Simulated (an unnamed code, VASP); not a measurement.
## GdO: VASP beside the unnamed code

```
Gd O
1.0
     5.40000    2.70000    2.70000
     2.70000    5.40000    2.70000
     2.70000    2.70000    5.40000
Gd O
2 2
Direct
  0.00000 0.00000 0.00000
  0.50000 0.50000 0.50000
  0.37500 0.37500 0.37500
  0.87500 0.87500 0.87500
```

Alike in both runs: task single point; functional r2SCAN; k mesh 6 × 6 × 6; occupations fermi-dirac, width 0.1 eV; collinear spin.

```csv
,VASP,unnamed code
version,VASP 6.6.1,unnamed code
potentials or method,"VASP PAW PBE potentials, release 64 (Gd, O), cutoff 520 eV","PAW, plane waves, scalar-relativistic"
valence electrons in the cell,48,48
```

```csv
,VASP,unnamed code,unnamed code less VASP
pressure (GPa),-2.3,-2.3,+0.01
net moment per atom (μB),3.95,3.95,+0.002
size of the moment on the site where the two differ most (μB),6.98,7.02,+0.043
```

VASP's potentials were made for PBE, not for r2SCAN. Site moments also hang on the region over which each program counts them. With one functional, cell and mesh, what is left measures potentials, basis and numerics. The unnamed code's warnings: stability check not made.

Spin-orbit coupling is off throughout.
